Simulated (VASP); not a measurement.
Wanted: the native input for a VASP 6.6.1 run.

```yaml
Task: single point
Functional: PBE
Potentials_or_basis: VASP PAW PBE potentials, release 64 (Cu, Cr_pv, O)
Cutoff: 600 eV
k_mesh: 10 × 10 × 10
Occupations: fermi-dirac, width 0.05 eV
Spin: collinear spin, ferromagnetic start
Starting_moments: "[0.6, 3.0, 0.0, 0.0] μB"
Dipole_correction: no
Further_INCAR_settings: ALGO = Normal; EDIFF = 1e-06; NBANDS = 30
```

The structure of CrCuO2 lies in POSCAR:

```
CrCuO2
1.0
    1.5158583831      0.8751812455      5.8117930878
   -1.5158583831      0.8751812455      5.8117930878
    0.0000000000     -1.7503624911      5.8117930878
Cu Cr O
1 1 2
Direct
    0.0000000000      0.0000000000      0.0000000000
    0.5000000000      0.5000000000      0.5000000000
    0.8920800000      0.8920800000      0.8920800000
    0.1079200000      0.1079200000      0.1079200000
```

One way to write it, as run:

INCAR

```
SYSTEM = CrCuO2
PREC     = Accurate       ! precision mode
ENCUT    = 600            ! plane-wave cutoff, eV
EDIFF    = 1E-6           ! SCF threshold, eV
ISMEAR   = -1             ! smearing method
SIGMA    = 0.05           ! smearing width, eV
LREAL    = .FALSE.        ! projectors in reciprocal space
LASPH    = .TRUE.         ! aspherical terms in the spheres
NELM     = 200            ! most SCF steps
ALGO     = Normal         ! electronic algorithm
ISIF     = 2              ! what is computed and relaxed
LWAVE    = .FALSE.        ! write WAVECAR
LCHARG   = .FALSE.        ! write CHGCAR
ISPIN    = 2              ! spin polarisation
MAGMOM   = 0.6 3 0 0      ! initial moments
LORBIT   = 11             ! projections on sites
LMAXMIX  = 4              ! l up to which the mixer works
GGA      = PE             ! functional
NBANDS   = 30             ! bands
GGA_COMPAT= .FALSE.
```

KPOINTS

```
Automatic mesh
0
G
  10 10 10
  0 0 0
```

Potentials or basis: VASP PAW PBE potentials, release 64 (Cu, Cr_pv, O).

Run with:

```console
$ cat potpaw_PBE.64/Cu/POTCAR potpaw_PBE.64/Cr_pv/POTCAR potpaw_PBE.64/O/POTCAR > POTCAR
$ mpirun -np 1 vasp_std > vasp.out
```

It gave:

| Property | Result |
| --- | --- |
| Pressure | -5.2 GPa |
| Largest force | 0.205 eV/Å |
| Band gap on the k mesh | 1.03 eV (least direct gap 1.21 eV) |
| Net moment | 3.00 μB per cell |
| Site moments | Cu +0.02; Cr +2.86; O -0.01 μB |
| Valence electrons inside the program's atomic spheres | Cu 9.90; Cr 10.62; O 5.02 |

Caveat: the cell stands under tension.

Run time: 14 min on 1 thread of Intel(R) Xeon(R) Platinum 8259CL CPU @ 2.50GHz (Skylake/Cascade Lake), on a shared host, peak memory 0.62 GiB.
